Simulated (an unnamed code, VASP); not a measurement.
# One calculation of LaMg2, two programs

Contents of INCAR:

```
SYSTEM = LaMg2
PREC = Accurate
ENCUT = 600
EDIFF = 1E-6
ISMEAR = 0
SIGMA = 0.1
LREAL = .False.
LASPH = .True.
NELM = 100
ALGO = Normal
ISIF = 3
LWAVE = .False.
LCHARG = .False.
GGA = CA
IBRION = 2
NSW = 100
EDIFFG = -0.002
```

Contents of KPOINTS:

```
regular mesh
0
Gamma
  8 8 8
  0 0 0
```

The input POSCAR:

```
LaMg2
1.0
    0.0000000000      4.4050000000      4.4050000000
    4.4050000000      0.0000000000      4.4050000000
    4.4050000000      4.4050000000      0.0000000000
La Mg
2 4
Direct
    0.7500000000      0.7500000000      0.7500000000
    0.5000000000      0.5000000000      0.5000000000
    0.1250000000      0.1250000000      0.1250000000
    0.6250000000      0.1250000000      0.1250000000
    0.1250000000      0.1250000000      0.6250000000
    0.1250000000      0.6250000000      0.1250000000
```

Input for the unnamed code:

```yaml
crystal:
  lattice:
    - [0.0, 4.405, 4.405]
    - [4.405, 0.0, 4.405]
    - [4.405, 4.405, 0.0]
  atoms:
    - { symbol: La, position: [0.75, 0.75, 0.75] }
    - { symbol: La, position: [0.5, 0.5, 0.5] }
    - { symbol: Mg, position: [0.125, 0.125, 0.125] }
    - { symbol: Mg, position: [0.625, 0.125, 0.125] }
    - { symbol: Mg, position: [0.125, 0.125, 0.625] }
    - { symbol: Mg, position: [0.125, 0.625, 0.125] }
basis:
  ecutwfc: 420
kpoints:
  mp_grid: { grid: [8, 8, 8] }
hamiltonian:
  xc: lda
scf:
  occupations: { method: gaussian, width: 0.1 }
output:
  forces: true
  stress: true
  eigenvalues: true
  write_density: true
  write_potential: true
  elf: true
  volumetric_format: npy
relax:
  adjacent_minimum: "off"
  f_tol: 0.002
  max_steps: 80
  cell: { stress_tol: 0.02 }
```

Alike in both runs: task relaxation of cell and atoms; functional LDA; k mesh 8 × 8 × 8; occupations gaussian, width 0.1 eV; no spin polarisation.

|  | VASP | unnamed code |
| --- | --- | --- |
| version | VASP 6.6.1 | unnamed code |
| potentials or method | VASP PAW LDA potentials, release 64 (La, Mg) | scalar-relativistic, plane waves, PAW |
| plane-wave cutoff (eV) | 600 | 420 |
| valence electrons in the cell | 30 | 62 |

VASP gave:

- gap on the k mesh at the Fermi level, each at its own relaxed structure (eV): none
- relaxed volume (Å³/atom): 25.96
- relaxed length of the cell vector where the two differ most in proportion (Å): 6.039

Task: Estimate the unnamed code's values.

Result: gap on the k mesh at the Fermi level, each at its own relaxed structure (eV): none; relaxed volume (Å³/atom): 26.19; relaxed length of the cell vector where the two differ most in proportion (Å): 6.057.

LDA's correlation is that of Perdew and Zunger in VASP and of Perdew and Wang (1992) in the unnamed code. A gap of «none» marks a metal or a gap that the smearing closes. VASP's potentials hold 30 valence electrons a cell and the unnamed code's 62, so a difference there can come from the potentials and not from the codes.

Spin-orbit coupling is off throughout.

Run times:

|  | unnamed code | VASP |
| --- | --- | --- |
| wall time | 57 s | not given |
| run on | 1 thread | 1 core |
| processor | Arm Neoverse V1 | AMD EPYC 9R45 (Zen 5) |
| launch command | `dft run input.yaml --threads 1 --pin off --max-ram 3072MiB --backend cpu --events-out ev --progress --plain --runs-dir out` | `mpirun -np 1 vasp_std > vasp.out` |

Each run was timed once on a shared host, so it is rough. The unnamed code's time covers its whole relaxation, of 5 steps. The unnamed code was a development build. These times show the scale of the cost.
